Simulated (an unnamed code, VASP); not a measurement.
# BaTe: VASP beside the unnamed code

```
Ba Te
1.0
     0.00000    3.43347    3.43347
     3.43347    0.00000    3.43347
     3.43347    3.43347    0.00000
Ba Te
1 1
Direct
  0.00000 0.00000 0.00000
  0.50000 0.50000 0.50000
```

Alike in both runs: functional LDA; k mesh 8 × 8 × 8; occupations fermi-dirac, width 0.02 eV; no spin polarisation.

The unnamed code relaxed the structure, and its values are those at the end. VASP's run is a single point on that final structure, the one shown.

```csv
,VASP,unnamed code
version,VASP 6.6.1,unnamed code
potentials or method,"VASP PAW LDA potentials, release 64 (Ba_sv, Te), cutoff 520 eV",PAW plane waves
valence electrons in the cell,16,26
```

|  | VASP | unnamed code | unnamed code less VASP |
| --- | --- | --- | --- |
| gap on the k mesh at the Fermi level (eV) | 1.26 | 1.36 | +0.103 |
| pressure (GPa) | 0.4 | 0.0 | -0.45 |

LDA's correlation is that of Perdew and Zunger in VASP and of Perdew and Wang (1992) in the unnamed code. VASP's potentials hold 16 valence electrons a cell and the unnamed code's 26, so a difference there can come from the potentials and not from the codes.

Neither program's run includes spin-orbit coupling.

How long it took:

- unnamed code: 3.8 s of wall time on 2 threads of an Intel Xeon 6975P-C (Granite Rapids), started by `dft run input.yaml --threads 2 --pin off --max-ram 5632MiB --backend cpu --events-out ev --progress --plain --runs-dir out`.

Each run was timed once on a shared host, so it is rough. The unnamed code's time covers its whole relaxation, of 4 steps. The unnamed code was a development build.
